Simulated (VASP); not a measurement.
A run of VASP 6.6.1 is set up as follows.

The input INCAR:

```
PREC = Accurate
ENCUT = 400
EDIFF = 1E-6
ISMEAR = -1
SIGMA = 0.05
LREAL = False
LASPH = True
NELM = 120
ALGO = Normal
ISIF = 2
LWAVE = False
LCHARG = False
GGA = PE
NBANDS = 49
GGA_COMPAT = False
NELMDL = -8
```

Contents of KPOINTS:

```
Automatic mesh
0
Gamma
  3 3 2
```

File POSCAR:

```
ZrW2
1.0
    5.3033560000      0.0000000000      0.0000000000
    2.6791360000      4.6027740000      0.0000000000
    0.0000000000      0.0000000000     12.6086330000
Zr W
2 4
Direct
    0.1932558137      0.1951616569      0.1964219277
    0.5782845354      0.4917623590      0.2758734432
    0.6771997643      0.6728742276      0.0512083269
    0.6689001728      0.2092388199      0.0540949205
    0.1603118729      0.6852978226      0.0577297317
    0.8836309882      0.8493743121      0.2398853230
```

Potentials or basis: VASP PAW PBE potentials, release 64 (Zr_sv, W_sv).

Run with:

```sh
$ cat potpaw_PBE.64/Zr_sv/POTCAR potpaw_PBE.64/W_sv/POTCAR > POTCAR
$ mpirun -np 1 vasp_std > vasp.out
```

Problem. What does it give for the largest force?

Solution. 1.629 eV/Å.

Problem. Estimate the band gap on the k mesh.

Solution. Zero (bands 40 and 41 overlap by 0.26 eV).

Forces in eV/Å, atoms in the order of the input:
```
Zr   0.125 -0.408 -1.572
Zr  -0.537  0.497 -1.117
W    0.104  0.619  1.412
W   -0.020 -0.702  1.028
W    0.362  0.055  1.398
W   -0.034 -0.062 -1.148
```

Caveat: the k points lie up to 0.46 Å⁻¹ apart; there is no dipole correction, which matters where the two faces differ; spin-orbit coupling is left out, which moves the levels of the heavy elements.

Time and hardware: the PBE single point behind this (6 atoms in its input) took 6.3 min on one MPI rank of Intel Xeon 8259CL. The host was shared, so the time is rough.
